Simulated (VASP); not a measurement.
# K4Ta3NbO12 (an interface model) in VASP: single point with PBEsol

Aim: the single point of K4Ta3NbO12 (an interface model) with PBEsol.

All numbers are computed with VASP 6.6.1; they aren't measurements. Logs are shortened: lines on timing, memory, paths and dates and some standing lists are left out, and cuts for length are marked.

## Step 1: The cell of the first run

The cell holds layers of an interface, 40 atoms: a = 3.985 Å, b = 3.985 Å, c = 31.885 Å, α = 90.00°, β = 90.00°, γ = 90.00°.

## Step 2: Single point, PBEsol

The input, INCAR:

```
SYSTEM = K4Ta3NbO12
PREC = Accurate
ENCUT = 520
EDIFF = 1E-6
ISMEAR = -1
SIGMA = 0.05
LREAL = Auto
LASPH = .TRUE.
NELM = 120
ALGO = Normal
ISIF = 2
LWAVE = .FALSE.
LCHARG = .TRUE.
GGA = PS
LELF = .TRUE.
LVHAR = .TRUE.
NBANDS = 180
GGA_COMPAT = .FALSE.
```

The input, KPOINTS:

```
Automatic mesh
0
G
  5 5 1
  0 0 0
```

The input, POSCAR:

```
K4Ta3NbO12
1.0
    3.9854390000      0.0000000000      0.0000000000
    0.0000000000      3.9854390000      0.0000000000
    0.0000000000      0.0000000000     31.8854987530
K Ta Nb O
8 6 2 24
Direct
    0.0000000000      0.0000000000      0.9996580000
    0.0000000000      0.0000000000      0.1249490000
    0.0000000000      0.0000000000      0.2499680000
    0.0000000000      0.0000000000      0.3749570000
    0.0000000000      0.0000000000      0.4999460000
    0.0000000000      0.0000000000      0.6249650000
    0.0000000000      0.0000000000      0.7502560000
    0.0000000000      0.0000000000      0.8749570000
    0.5000000000      0.5000000000      0.0624840000
    0.5000000000      0.5000000000      0.1874790000
    0.5000000000      0.5000000000      0.3124640000
    0.5000000000      0.5000000000      0.4374500000
    0.5000000000      0.5000000000      0.5624350000
    0.5000000000      0.5000000000      0.6874310000
    0.5000000000      0.5000000000      0.8124480000
    0.5000000000      0.5000000000      0.9374660000
    0.5000000000      0.5000000000      0.9999830000
    0.5000000000      0.5000000000      0.1249860000
    0.5000000000      0.5000000000      0.2499720000
    0.5000000000      0.5000000000      0.3749570000
    0.5000000000      0.5000000000      0.4999430000
    0.5000000000      0.5000000000      0.6249280000
    0.5000000000      0.5000000000      0.7499320000
    0.5000000000      0.5000000000      0.8749570000
    0.0000000000      0.5000000000      0.0624390000
    0.0000000000      0.5000000000      0.1874740000
    0.0000000000      0.5000000000      0.3124640000
    0.0000000000      0.5000000000      0.4374500000
    0.0000000000      0.5000000000      0.5624400000
    0.0000000000      0.5000000000      0.6874760000
    0.0000000000      0.5000000000      0.8124950000
    0.0000000000      0.5000000000      0.9374200000
    0.5000000000      0.0000000000      0.0624390000
    0.5000000000      0.0000000000      0.1874740000
    0.5000000000      0.0000000000      0.3124640000
    0.5000000000      0.0000000000      0.4374500000
    0.5000000000      0.0000000000      0.5624400000
    0.5000000000      0.0000000000      0.6874760000
    0.5000000000      0.0000000000      0.8124950000
    0.5000000000      0.0000000000      0.9374200000
```

Potentials or basis: VASP PAW PBE potentials, release 64 (K_sv, Ta_pv, Nb_sv, O).

Run with:

```console
> cat potpaw_PBE.64/K_sv/POTCAR potpaw_PBE.64/Ta_pv/POTCAR potpaw_PBE.64/Nb_sv/POTCAR potpaw_PBE.64/O/POTCAR > POTCAR
> mpirun -np 1 vasp_std > vasp.out
```

OUTCAR:

```text
SYSTEM = K4Ta3NbO12
   PREC = Accurate
   ENCUT = 520
   EDIFF = 1E-6
   ISMEAR = -1
   LREAL = Auto
   LASPH = .TRUE.
   NELM = 120
   ISIF = 2
   GGA = PS

 ion  position               nearest neighbor table
   1  0.000  0.000  1.000-  32 2.81  40 2.81  32 2.81  40 2.81  17 2.82  17 2.82  17 2.82  17 2.82
                            33 2.82  33 2.82  25 2.82  25 2.82   9 3.46   9 3.46   9 3.46   9 3.46
   2  0.000  0.000  0.125-  18 2.82  18 2.82  18 2.82  18 2.82  25 2.82  33 2.82  33 2.82  25 2.82
                            26 2.82  34 2.82  34 2.82  26 2.82   9 3.45   9 3.45   9 3.45   9 3.45
   3  0.000  0.000  0.250-  26 2.82  34 2.82  26 2.82  34 2.82  27 2.82  27 2.82  35 2.82  35 2.82
                            19 2.82  19 2.82  19 2.82  19 2.82  10 3.45  10 3.45  10 3.45  10 3.45
   4  0.000  0.000  0.375-  28 2.82  36 2.82  28 2.82  36 2.82  27 2.82  35 2.82  35 2.82  27 2.82
                            20 2.82  20 2.82  20 2.82  20 2.82  12 3.45  12 3.45  12 3.45  12 3.45
   5  0.000  0.000  0.500-  29 2.82  37 2.82  29 2.82  37 2.82  28 2.82  36 2.82  36 2.82  28 2.82
                            21 2.82  21 2.82  21 2.82  21 2.82  13 3.45  13 3.45  13 3.45  13 3.45
   6  0.000  0.000  0.625-  22 2.82  22 2.82  22 2.82  22 2.82  30 2.82  38 2.82  38 2.82  30 2.82
                            37 2.82  37 2.82  29 2.82  29 2.82  14 3.45  14 3.45  14 3.45  14 3.45
   7  0.000  0.000  0.750-  31 2.81  39 2.81  31 2.81  39 2.81  23 2.82  23 2.82  23 2.82  23 2.82
                            38 2.82  38 2.82  30 2.82  30 2.82  14 3.46  14 3.46  14 3.46  14 3.46
   8  0.000  0.000  0.875-  31 2.82  39 2.82  31 2.82  39 2.82  32 2.82  32 2.82  40 2.82  40 2.82
                            24 2.82  24 2.82  24 2.82  24 2.82
   9  0.500  0.500  0.062-  25 1.99  33 1.99  33 1.99  25 1.99  17 1.99  18 1.99   2 3.45   2 3.45
                             2 3.45   2 3.45   1 3.46   1 3.46   1 3.46   1 3.46
  10  0.500  0.500  0.187-  19 1.99  18 1.99  26 1.99  34 1.99  34 1.99  26 1.99   3 3.45   3 3.45
                             3 3.45   3 3.45   2 3.45   2 3.45   2 3.45   2 3.45
  11  0.500  0.500  0.312-  19 1.99  20 1.99  27 1.99  35 1.99  35 1.99  27 1.99   4 3.45   4 3.45
                             4 3.45   4 3.45   3 3.45   3 3.45   3 3.45   3 3.45
  12  0.500  0.500  0.437-  20 1.99  21 1.99  28 1.99  36 1.99  36 1.99  28 1.99   4 3.45   4 3.45
                             4 3.45   4 3.45   5 3.45   5 3.45   5 3.45   5 3.45
  13  0.500  0.500  0.562-  21 1.99  22 1.99  29 1.99  37 1.99  37 1.99  29 1.99   5 3.45   5 3.45
                             5 3.45   5 3.45   6 3.45   6 3.45   6 3.45   6 3.45
  14  0.500  0.500  0.687-  30 1.99  38 1.99  38 1.99  30 1.99  23 1.99  22 1.99   6 3.45   6 3.45
                             6 3.45   6 3.45   7 3.46   7 3.46   7 3.46   7 3.46
  15  0.500  0.500  0.812-  31 1.99  39 1.99  39 1.99  31 1.99  24 1.99  23 1.99
  16  0.500  0.500  0.937-  32 1.99  40 1.99  40 1.99  32 1.99  24 1.99  17 1.99
  17  0.500  0.500  1.000-   9 1.99  16 1.99   1 2.82   1 2.82   1 2.82   1 2.82
  18  0.500  0.500  0.125-  10 1.99   9 1.99   2 2.82   2 2.82   2 2.82   2 2.82
  19  0.500  0.500  0.250-  11 1.99  10 1.99   3 2.82   3 2.82   3 2.82   3 2.82
[... 19 lines left out ...]
  39  0.500  0.000  0.812-  15 1.99  15 1.99   7 2.81   7 2.81   8 2.82   8 2.82
  40  0.500  0.000  0.937-  16 1.99  16 1.99   1 2.81   1 2.81   8 2.82   8 2.82

  LATTYP: Found a simple tetragonal cell.
 ALAT       =     3.9854390000
 C/A-ratio  =     8.0004985029

  Lattice vectors:

 A1 = (   3.9854390000,   0.0000000000,   0.0000000000)
 A2 = (   0.0000000000,   3.9854390000,   0.0000000000)
 A3 = (   0.0000000000,   0.0000000000,  31.8854987530)

Analysis of symmetry for initial positions (statically):
=====================================================================
 Subroutine PRICEL returns:
 Original cell was already a primitive cell.

 Routine SETGRP: Setting up the symmetry group for a
 simple tetragonal supercell.

 Subroutine GETGRP returns: Found 16 space group operations
 (whereof  8 operations were pure point group operations)
 out of a pool of 16 trial point group operations.

The static configuration has the point symmetry C_4v.
 The point group associated with its full space group is D_4h.

Analysis of symmetry for dynamics (positions and initial velocities):
=====================================================================
 Subroutine PRICEL returns:
 Original cell was already a primitive cell.

 Routine SETGRP: Setting up the symmetry group for a
 simple tetragonal supercell.

 Subroutine GETGRP returns: Found 16 space group operations
 (whereof  8 operations were pure point group operations)
 out of a pool of 16 trial point group operations.

The dynamic configuration has the point symmetry C_4v.
 The point group associated with its full space group is D_4h.

 Subroutine INISYM returns: Found 16 space group operations
 (whereof  8 operations are pure point group operations),
 and found     1 'primitive' translations

----------------------------------------------------------------------------------------

                                     Primitive cell

  volume of cell :     506.4605

[... 100 lines left out ...]

 Generating k-lattice:

  Cartesian coordinates                     Fractional coordinates (reciprocal lattice)
     0.050182677  0.000000000  0.000000000     0.200000000  0.000000000  0.000000000
     0.000000000  0.050182677  0.000000000     0.000000000  0.200000000  0.000000000
     0.000000000  0.000000000  0.031362219     0.000000000  0.000000000  1.000000000

  Length of vectors
     0.050182677  0.050182677  0.031362219

  Shift w.r.t. Gamma in fractional coordinates (k-lattice)
     0.000000000  0.000000000  0.000000000

 Subroutine IBZKPT returns following result:
 ===========================================

 Found      6 irreducible k-points:

 Following reciprocal coordinates:
            Coordinates               Weight
  0.000000  0.000000  0.000000      1.000000
  0.200000  0.000000  0.000000      4.000000
  0.400000  0.000000  0.000000      4.000000
  0.200000  0.200000  0.000000      4.000000
  0.400000  0.200000  0.000000      8.000000
  0.400000  0.400000  0.000000      4.000000
   k-points           NKPTS =      6   k-points in BZ     NKDIM =      6   number of bands    NBANDS=    180
   number of dos      NEDOS =    301   number of ions     NIONS =     40
   total plane-waves  NPLWV = 216000
   dimension x,y,z NGX =    30 NGY =   30 NGZ =  240
   dimension x,y,z NGXF=    60 NGYF=   60 NGZF=  480
   ions per type =               8   6   2  24
   NGX,Y,Z   is equivalent  to a cutoff of  12.51, 12.51, 12.51 a.u.
   NGXF,Y,Z  is equivalent  to a cutoff of  25.03, 25.03, 25.03 a.u.
 SYSTEM =  K4Ta3NbO12
   PREC   = accura    normal or accurate (medium, high low for compatibility)
   ISTART =      0    job   : 0-new  1-cont  2-samecut
   ICHARG =      2    charge: 1-file 2-atom 10-const
   ISPIN  =      1    spin polarized calculation?
   LNONCOLLINEAR =      F non collinear calculations
   LSORBIT =      F    spin-orbit coupling
   LASPH  =      T    aspherical Exc in radial PAW
   ENCUT  =  520.0 eV  38.22 Ry    6.18 a.u.   7.41  7.41 59.29*2*pi/ulx,y,z
   NELM   =    120;   NELMIN=  2; NELMDL= -5     # of ELM steps
   EDIFF  = 0.1E-05   stopping-criterion for ELM
   LREAL  =      T    real-space projection
   EDIFFG = 0.1E-04   stopping-criterion for IOM
   NSW    =      0    number of steps for IOM
   IBRION =     -1    ionic relax: 0-MD 1-quasi-New 2-CG
   NFREE  =      0    steps in history (QN), initial steepest desc. (CG)
   ISIF   =      2    stress and relaxation
   ISYM   =      2    0-nonsym 1-usesym 2-fastsym
   POTIM  = 0.5000    time-step for ionic-motion
   TEBEG  =    0.0;   TEEND  =   0.0 temperature during run
   PSTRESS=    0.0 pullay stress
   NELECT =     308.0000    total number of electrons
   NUPDOWN=      -1.0000    fix difference up-down
   EMIN   =  10.00;   EMAX   =-10.00  energy-range for DOS
   EFERMI =   0.00;   METHOD = LEGACY
   ISMEAR =    -1;   SIGMA  =   0.05  broadening in eV -4-tet -1-fermi 0-gaus
   EFERMI_NEDOS =   21; number of points for ismear=-14 and -15
   IALGO  =     38    algorithm
   IMIX   =      4    mixing-type and parameters
     AMIX     =   0.40;   BMIX     =  1.00
     AMIX_MAG =   1.60;   BMIX_MAG =  1.00
  volume/ion in A,a.u.               =      12.66        85.44
  Fermi-wavevector in a.u.,A,eV,Ry     =   1.387000  2.621051 26.174477  1.923770
  Thomas-Fermi vector in A             =   2.511263
   LORBIT       =      0    0 simple, 1 ext, 2 COOP (PROOUT), +10 PAW based schemes
   GGA     = PS    functional components
   LHFCALC =     F    Hartree Fock is set to
   AEXX    =    0.0000 exact exchange contribution
   IVDW    =     0    specifies the selected vdW correction
   LEPSILON=     F    determine dielectric tensor
   LRPA    =     F    only Hartree local field effects (RPA)
 non-spin polarized calculation
  energy-cutoff  :      520.00
  volume of cell :      506.46
 maximum number of plane-waves:     13743
 NGX is ok and might be reduce to    30

 number of electron     307.9999821 magnetization

 Free energy of the ion-electron system (eV)
  ---------------------------------------------------
  ext. energy  EPLUGINS =         0.00000000
  ---------------------------------------------------
  free energy    TOTEN  =      -338.90770603 eV

  energy without entropy =     -338.90770596  energy(sigma->0) =     -338.90770599

 E-fermi :   2.8891     XC(G=0): -11.1442

 val. band max:        2.0177973790   @ k =   0.4000   0.4000   0.0000
 cond. band min:       3.6332742978   @ k =   0.0000   0.0000   0.0000
 fundamental gap:      1.6154769188
 Fermi energy:         2.8891228880

 k-point     1 :       0.0000    0.0000    0.0000
  band No.  band energies     occupation
      1     -52.6520      2.00000
      2     -52.6507      2.00000
      3     -32.0739      2.00000
      4     -32.0591      2.00000
      5     -32.0393      2.00000
      6     -32.0183      2.00000
[... 1003 lines left out ...]
    165       7.3270      0.00000
    166       7.3686      0.00000
 [bands above 166 left out]

------------------------ aborting loop because EDIFF is reached ----------------------------------------

  FORCE on cell =-STRESS in cart. coord.  units (eV):
  Direction    XX          YY          ZZ          XY          YZ          ZX
  --------------------------------------------------------------------------------------
  -------------------------------------------------------------------------------------
  Total        1.7275993      1.7275993      1.6395146      0.0000000      0.0000000      0.0000000
  in kB        5.4652250      5.4652250      5.1865709      0.0000000      0.0000000      0.0000000
  external PRESSURE =       5.3723403 kB  Pullay stress =       0.0000000 kB

 VOLUME and BASIS-vectors are now :
 -----------------------------------------------------------------------------
  energy-cutoff  :      520.00
  volume of cell :      506.46
      direct lattice vectors                 reciprocal lattice vectors
     3.985439000  0.000000000  0.000000000     0.250913387  0.000000000  0.000000000
     0.000000000  3.985439000  0.000000000     0.000000000  0.250913387  0.000000000
     0.000000000  0.000000000 31.885498753     0.000000000  0.000000000  0.031362219

 POSITION                                       TOTAL-FORCE (eV/Angst)
 -----------------------------------------------------------------------------------
      0.00000      0.00000     31.87459         0.000000     -0.000000      0.001269
      0.00000      0.00000      3.98406         0.000000     -0.000000      0.000933
      0.00000      0.00000      7.97035         0.000000     -0.000000     -0.000300
      0.00000      0.00000     11.95569         0.000000     -0.000000     -0.000000
      0.00000      0.00000     15.94103         0.000000     -0.000000      0.000300
      0.00000      0.00000     19.92732         0.000000      0.000000     -0.000933
[... 32 lines left out ...]
      1.99272      0.00000     25.90681         0.000000     -0.000000      0.000216
      1.99272      0.00000     29.89010         0.000000     -0.000000     -0.000216
 -----------------------------------------------------------------------------------
    total drift:                                0.000000      0.000000     -0.233722

  FREE ENERGIE OF THE ION-ELECTRON SYSTEM (eV)
  ---------------------------------------------------
  free  energy   TOTEN  =      -338.9077060258 eV

  energy  without entropy=     -338.9077059616  energy(sigma->0) =     -338.90770599
```

Wall time 39 min (1 thread of Intel Xeon 8259CL, shared host); peak memory 0.72 GiB.

What came out:

| Item | Value |
| --- | --- |
| Free energy | -338.9077 eV |
| Pressure | 0.5 GPa |
| Largest force | 0.091 eV/Å |
| Band gap on the k mesh | 1.62 eV (least direct gap 2.08 eV) |

Forces in eV/Å, atoms in the order of the input:
```
K    0.000  0.000  0.001
K    0.000  0.000  0.001
K    0.000  0.000  0.000
K    0.000  0.000  0.000
K    0.000  0.000  0.000
K    0.000  0.000 -0.001
K    0.000  0.000 -0.001
K    0.000  0.000  0.000
Ta   0.000  0.000  0.006
Ta   0.000  0.000  0.000
Ta   0.000  0.000  0.001
Ta   0.000  0.000 -0.001
Ta   0.000  0.000  0.000
Ta   0.000  0.000 -0.006
Nb   0.000  0.000 -0.005
Nb   0.000  0.000  0.005
O    0.000  0.000 -0.091
O    0.000  0.000 -0.001
O    0.000  0.000 -0.001
O    0.000  0.000  0.000
O    0.000  0.000  0.001
O    0.000  0.000  0.001
O    0.000  0.000  0.091
O    0.000  0.000  0.000
O    0.000  0.000  0.000
O    0.000  0.000  0.000
O    0.000  0.000  0.000
O    0.000  0.000  0.000
O    0.000  0.000  0.000
O    0.000  0.000  0.000
O    0.000  0.000  0.000
O    0.000  0.000  0.000
O    0.000  0.000  0.000
O    0.000  0.000  0.000
O    0.000  0.000  0.000
O    0.000  0.000  0.000
O    0.000  0.000  0.000
O    0.000  0.000  0.000
O    0.000  0.000  0.000
O    0.000  0.000  0.000
```

Levels at points of the mesh, in eV from the valence-band top:
```
           k point  band 150  band 151  band 152  band 153  band 154  band 155  band 156  band 157  band 158  band 159
(0.00, 0.00, 0.00)     -0.65     -0.65     -0.57     -0.57     -0.57      1.62      1.68      1.90      1.90      2.15
```

Caveat: the PAW data sets were made with another functional, which shifts forces and pressure a little; spin-orbit coupling is left out, which moves the levels of the heavy elements.
